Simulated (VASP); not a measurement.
# Br (P6_3/mmc) in VASP: single point with PBEsol

Aim: the single point of Br with PBEsol.

All numbers are computed with VASP 6.6.1; they aren't measurements. Logs are shortened: lines on timing, memory, paths and dates and some standing lists are left out, and cuts for length are marked.

**1. The cell of the first run**

It takes space group P6_3/mmc (No. 194, hexagonal). Conventional cell: a = 2.496 Å, b = 2.496 Å, c = 4.326 Å, α = 90.00°, β = 90.00°, γ = 120.00°. Within 3.3 Å of Br (site symmetry -6m2) lie 12 Br at 2.50 to 2.60 Å.

**2. Single point, PBEsol (11.67 Å³/atom)**

File POSCAR:

```
Br
1.0
    2.4962397257      0.0000000000      0.0000000000
   -1.2481198628      2.1618070164      0.0000000000
    0.0000000000      0.0000000000      4.3258098360
Br
2
Direct
    0.3333333333      0.6666666667      0.2500000000
    0.6666666667      0.3333333333      0.7500000000
```

File INCAR.step1:

```
ALGO = Normal
EDIFF = 1E-6
ENCUT = 400
GGA = PS
GGA_COMPAT = F
ISIF = 2
ISMEAR = -1
LASPH = T
LCHARG = T
LORBIT = 11
LREAL = F
LWAVE = F
NBANDS = 14
NEDOS = 2001
NELM = 120
PREC = Accurate
SIGMA = 0.1
```

File KPOINTS.step1:

```
k-points
0
Gamma
  14 14 8
```

File INCAR.step2:

```
ALGO = Normal
EDIFF = 1E-6
ENCUT = 400
GGA = PS
GGA_COMPAT = F
ICHARG = 11
ISIF = 2
ISMEAR = -5
LASPH = T
LCHARG = F
LORBIT = 11
LREAL = F
LWAVE = F
NBANDS = 14
NEDOS = 2001
NELM = 120
PREC = Accurate
SIGMA = 0.1
```

File KPOINTS.step2:

```
k-points
0
Gamma
  21 21 12
```

Potentials or basis: VASP PAW PBE potentials, release 64 (Br).

Started as:

```bash
> cat potpaw_PBE.64/Br/POTCAR > POTCAR
> cp INCAR.step1 INCAR
> cp KPOINTS.step1 KPOINTS
> mpirun -np 1 vasp_std > vasp.out
> cp INCAR.step2 INCAR
> cp KPOINTS.step2 KPOINTS
> mpirun -np 1 vasp_std > vasp.out
```

OUTCAR:

```text
EDIFF = 1E-6
   ENCUT = 400
   GGA = PS
   ICHARG = 11
   ISIF = 2
   ISMEAR = -5
   LASPH = T
   LORBIT = 11
   LREAL = F
   NELM = 120
   PREC = Accurate

 ion  position               nearest neighbor table
   1  0.333  0.667  0.250-   2 2.60   2 2.60   2 2.60   2 2.60   2 2.60   2 2.60
   2  0.667  0.333  0.750-   1 2.60   1 2.60   1 2.60   1 2.60   1 2.60   1 2.60

  LATTYP: Found a hexagonal cell.
 ALAT       =     2.4962397257
 C/A-ratio  =     1.7329304519

  Lattice vectors:

 A1 = (   2.4962397257,   0.0000000000,   0.0000000000)
 A2 = (  -1.2481198628,   2.1618070164,   0.0000000000)
 A3 = (   0.0000000000,   0.0000000000,   4.3258098360)

Analysis of symmetry for initial positions (statically):
=====================================================================
 Subroutine PRICEL returns:
 Original cell was already a primitive cell.

 Routine SETGRP: Setting up the symmetry group for a
 hexagonal supercell.

 Subroutine GETGRP returns: Found 24 space group operations
 (whereof 12 operations were pure point group operations)
 out of a pool of 24 trial point group operations.

The static configuration has the point symmetry D_3d.
 The point group associated with its full space group is D_6h.

Analysis of symmetry for dynamics (positions and initial velocities):
=====================================================================
 Subroutine PRICEL returns:
 Original cell was already a primitive cell.

 Routine SETGRP: Setting up the symmetry group for a
 hexagonal supercell.

 Subroutine GETGRP returns: Found 24 space group operations
 (whereof 12 operations were pure point group operations)
 out of a pool of 24 trial point group operations.

The dynamic configuration has the point symmetry D_3d.
 The point group associated with its full space group is D_6h.

 Subroutine INISYM returns: Found 24 space group operations
 (whereof 12 operations are pure point group operations),
 and found     1 'primitive' translations

----------------------------------------------------------------------------------------

                                     Primitive cell

  volume of cell :      23.3438

  direct lattice vectors                    reciprocal lattice vectors
     2.496239726  0.000000000  0.000000000     0.400602550  0.231287990  0.000000000
    -1.248119863  2.161807016  0.000000000     0.000000000  0.462575980  0.000000000
     0.000000000  0.000000000  4.325809836     0.000000000  0.000000000  0.231170587

  length of vectors
     2.496239726  2.496239726  4.325809836     0.462575980  0.462575980  0.231170587

  position of ions in fractional coordinates (direct lattice)
     0.333333333  0.666666667  0.250000000
     0.666666667  0.333333333  0.750000000

  ion indices of the primitive-cell ions
   primitive index   ion index
                 1           1
                 2           2

----------------------------------------------------------------------------------------

 KPOINTS: k-points

Automatic generation of k-mesh.
 Grid dimensions read from file:
 generate k-points for:   21   21   12

 Generating k-lattice:

  Cartesian coordinates                     Fractional coordinates (reciprocal lattice)
     0.019076312  0.011013714  0.000000000     0.047619048 -0.000000000  0.000000000
     0.000000000  0.022027428  0.000000000     0.000000000  0.047619048  0.000000000
     0.000000000  0.000000000  0.019264216     0.000000000  0.000000000  0.083333333

  Length of vectors
     0.022027428  0.022027428  0.019264216

  Shift w.r.t. Gamma in fractional coordinates (k-lattice)
     0.000000000  0.000000000  0.000000000

 TETIRR: Found   5376 inequivalent tetrahedra from    31752

 Subroutine IBZKPT returns following result:
 ===========================================

 Found    336 irreducible k-points:

 Following reciprocal coordinates:
            Coordinates               Weight
  0.000000  0.000000  0.000000      1.000000
  0.047619  0.000000  0.000000      6.000000
  0.095238  0.000000  0.000000      6.000000
  0.142857  0.000000  0.000000      6.000000
  0.190476  0.000000  0.000000      6.000000
  0.238095  0.000000  0.000000      6.000000
[... 16 lines left out ...]
  0.142857  0.095238  0.000000     12.000000
  0.190476  0.095238  0.000000     12.000000
 [... further k-points ...]
   k-points           NKPTS =    336   k-points in BZ     NKDIM =    336   number of bands    NBANDS=     14
   number of dos      NEDOS =   2001   number of ions     NIONS =      2
   total plane-waves  NPLWV =   7168
   dimension x,y,z NGX =    16 NGY =   16 NGZ =   28
   dimension x,y,z NGXF=    32 NGYF=   32 NGZF=   56
   ions per type =               2
   NGX,Y,Z   is equivalent  to a cutoff of  10.66, 10.66, 10.76 a.u.
   NGXF,Y,Z  is equivalent  to a cutoff of  21.31, 21.31, 21.52 a.u.
 SYSTEM =  unknown system
   PREC   = accura    normal or accurate (medium, high low for compatibility)
   ISTART =      0    job   : 0-new  1-cont  2-samecut
   ICHARG =     11    charge: 1-file 2-atom 10-const
   ISPIN  =      1    spin polarized calculation?
   LNONCOLLINEAR =      F non collinear calculations
   LSORBIT =      F    spin-orbit coupling
   LASPH  =      T    aspherical Exc in radial PAW
   ENCUT  =  400.0 eV  29.40 Ry    5.42 a.u.   4.07  4.07  7.05*2*pi/ulx,y,z
   NELM   =    120;   NELMIN=  2; NELMDL=  0     # of ELM steps
   EDIFF  = 0.1E-05   stopping-criterion for ELM
   LREAL  =      F    real-space projection
   EDIFFG = 0.1E-04   stopping-criterion for IOM
   NSW    =      0    number of steps for IOM
   IBRION =     -1    ionic relax: 0-MD 1-quasi-New 2-CG
   NFREE  =      0    steps in history (QN), initial steepest desc. (CG)
   ISIF   =      2    stress and relaxation
   ISYM   =      2    0-nonsym 1-usesym 2-fastsym
   POTIM  = 0.5000    time-step for ionic-motion
   TEBEG  =    0.0;   TEEND  =   0.0 temperature during run
   PSTRESS=    0.0 pullay stress
   NELECT =      14.0000    total number of electrons
   NUPDOWN=      -1.0000    fix difference up-down
   EMIN   =  10.00;   EMAX   =-10.00  energy-range for DOS
   EFERMI =   0.00;   METHOD = LEGACY
   ISMEAR =    -5;   SIGMA  =   0.10  broadening in eV -4-tet -1-fermi 0-gaus
   EFERMI_NEDOS =   21; number of points for ismear=-14 and -15
   IALGO  =     38    algorithm
   IMIX   =      4    mixing-type and parameters
     AMIX     =   0.40;   BMIX     =  1.00
     AMIX_MAG =   1.60;   BMIX_MAG =  1.00
  volume/ion in A,a.u.               =      11.67        78.77
  Fermi-wavevector in a.u.,A,eV,Ry     =   1.380577  2.608912 25.932607  1.905993
  Thomas-Fermi vector in A             =   2.505441
   LORBIT       =     11    0 simple, 1 ext, 2 COOP (PROOUT), +10 PAW based schemes
   GGA     = PS    functional components
   LHFCALC =     F    Hartree Fock is set to
   AEXX    =    0.0000 exact exchange contribution
   IVDW    =     0    specifies the selected vdW correction
   LEPSILON=     F    determine dielectric tensor
   LRPA    =     F    only Hartree local field effects (RPA)
 non-spin polarized calculation
 Fermi weights with tetrahedron method with Bloechl corrections
  energy-cutoff  :      400.00
  volume of cell :       23.34
 maximum number of plane-waves:       438

 number of electron      13.9999995 magnetization

 Free energy of the ion-electron system (eV)
  ---------------------------------------------------
  ext. energy  EPLUGINS =         0.00000000
  ---------------------------------------------------
  free energy    TOTEN  =         3.98601641 eV

  energy without entropy =        3.98601641  energy(sigma->0) =        3.98601641

 E-fermi :  14.0810     XC(G=0): -13.5576

 val. band max:       14.1641613266   @ k =   0.2857   0.0476   0.2500
 cond. band min:      13.9062713684   @ k =   0.1429   0.1429   0.3333
 fundamental gap:     -0.2578899582
 Fermi energy:        14.0809577626

 k-point     1 :       0.0000    0.0000    0.0000
  band No.  band energies     occupation
      1     -10.4727      2.00000
      2      -5.0081      2.00000
      3       0.5945      2.00000
      4      16.5774      0.00000
      5      16.5774      0.00000
      6      16.9120      0.00000
      7      18.5525      0.00000
      8      18.5525      0.00000
      9      24.6351      0.00000
     10      24.8630      0.00000
     11      26.9367      0.00000
     12      26.9367      0.00000
     13      29.1379      0.00000
     14      29.1382      0.00000

 k-point     2 :       0.0476    0.0000    0.0000
  band No.  band energies     occupation
      1     -10.4029      2.00000
      2      -4.9426      2.00000
      3       0.6641      2.00000
      4      15.8735      0.00000
      5      16.3020      0.00000
      6      16.9017      0.00000
      7      18.2127      0.00000
      8      18.5747      0.00000
      9      24.6850      0.00000
     10      25.1858      0.00000
     11      26.4327      0.00000
     12      27.0650      0.00000
     13      28.9474      0.00000
     14      29.5238      0.00000

 k-point     3 :       0.0952    0.0000    0.0000
  band No.  band energies     occupation
      1     -10.1938      2.00000
      2      -4.7469      2.00000
      3       0.8726      2.00000
      4      14.2392      0.81037
      5      15.6609      0.00000
      6      16.8541      0.00000
      7      17.2381      0.00000
      8      18.4937      0.00000
      9      24.0414      0.00000
     10      25.4306      0.00000
     11      26.8556      0.00000
     12      27.5682      0.00000
     13      28.3761      0.00000
     14      28.6131      0.00000

 k-point     4 :       0.1429    0.0000    0.0000
  band No.  band energies     occupation
      1      -9.8460      2.00000
      2      -4.4232      2.00000
      3       1.2187      2.00000
      4      12.2480      2.03951
      5      14.8938     -0.23182
      6      15.8337      0.00000
      7      16.7144      0.00000
      8      18.1977      0.00000
      9      22.7458      0.00000
     10      25.8383      0.00000
     11      26.4755      0.00000
     12      27.1266      0.00000
     13      28.5388      0.00000
     14      29.2126      0.00000

 k-point     5 :       0.1905    0.0000    0.0000
  band No.  band energies     occupation
      1      -9.3610      2.00000
      2      -3.9767      2.00000
      3       1.6999      2.00000
      4      10.1664      2.00000
      5      14.1239      1.54677
      6      14.1907      0.49808
      7      16.3862      0.00000
      8      17.7454      0.00000
      9      21.5186      0.00000
     10      24.8619      0.00000
     11      26.2232      0.00000
[... 276 lines left out ...]
 k-point    22 :       0.0952    0.0952    0.0000
  band No.  band energies     occupation
      1      -9.6378      2.00000
      2      -4.2306      2.00000
      3       1.4255      2.00000
      4      11.8074      2.00000
      5      13.1910      2.05333
      6      16.2057      0.00000
      7      16.6080      0.00000
      8      17.2203      0.00000
      9      23.9317      0.00000
     10      25.0623      0.00000
     11      26.2415      0.00000
     12      26.5286      0.00000
     13      26.8550      0.00000
     14      29.1334      0.00000

 k-point    23 :       0.1429    0.0952    0.0000
  band No.  band energies     occupation
      1      -9.1537      2.00000
      2      -3.7875      2.00000
      3       1.9053      2.00000
      4      10.0754      2.00000
      5      11.9506      2.00000
      6      14.9474     -0.08868
      7      16.2548      0.00000
      8      16.4613      0.00000
      9      23.2858      0.00000
     10      24.9444      0.00000
     11      25.6806      0.00000
     12      26.0272      0.00000
     13      26.6899      0.00000
     14      29.3158      0.00000

 k-point    24 :       0.1905    0.0952    0.0000
  band No.  band energies     occupation
      1      -8.5352      2.00000
      2      -3.2337      2.00000
      3       2.5160      2.00000
      4       8.1735      2.00000
      5      10.9053      2.00000
      6      13.4174      2.01471
      7      15.6350      0.00000
      8      15.8086      0.00000
      9      22.4673      0.00000
     10      23.4799      0.00000
     11      25.6713      0.00000
     12      26.5860      0.00000
     13      27.1647      0.00000
     14      29.7078      0.00000

 [... further k-points ...]

------------------------ aborting loop because EDIFF is reached ----------------------------------------

  FORCE on cell =-STRESS in cart. coord.  units (eV):
  Direction    XX          YY          ZZ          XY          YZ          ZX
  --------------------------------------------------------------------------------------
  -------------------------------------------------------------------------------------
  Total       24.1972055     24.1972055     24.0150124      0.0000000      0.0000000      0.0000000
  in kB     1660.7534305   1660.7534305   1648.2487722      0.0000000      0.0000000      0.0000000
  external PRESSURE =    1656.5852110 kB  Pullay stress =       0.0000000 kB

 VOLUME and BASIS-vectors are now :
 -----------------------------------------------------------------------------
  energy-cutoff  :      400.00
  volume of cell :       23.34
      direct lattice vectors                 reciprocal lattice vectors
     2.496239726  0.000000000  0.000000000     0.400602550  0.231287990  0.000000000
    -1.248119863  2.161807016  0.000000000     0.000000000  0.462575980  0.000000000
     0.000000000  0.000000000  4.325809836     0.000000000  0.000000000  0.231170587

 POSITION                                       TOTAL-FORCE (eV/Angst)
 -----------------------------------------------------------------------------------
     -0.00000      1.44120      1.08145         0.000000      0.000000      0.000000
      1.24812      0.72060      3.24436        -0.000000     -0.000000      0.000000
 -----------------------------------------------------------------------------------
    total drift:                                0.000000     -0.000000      0.000000

  FREE ENERGIE OF THE ION-ELECTRON SYSTEM (eV)
  ---------------------------------------------------
  free  energy   TOTEN  =         3.9860164110 eV

  energy  without entropy=        3.9860164110  energy(sigma->0) =        3.98601641

 total charge

# of ion       s       p       d       tot
------------------------------------------
    1        1.694   3.196   0.268   5.158
    2        1.694   3.196   0.268   5.158
--------------------------------------------------
tot          3.388   6.392   0.536  10.316
```

Wall time 39 s (1 thread of Intel Xeon 8481C, shared host); peak memory 0.17 GiB.

What came out:

| Item | Value |
| --- | --- |
| Valence electrons inside the program's atomic spheres | Br 5.16 |

Caveat: the PAW data sets were made with another functional, which shifts forces and pressure a little.
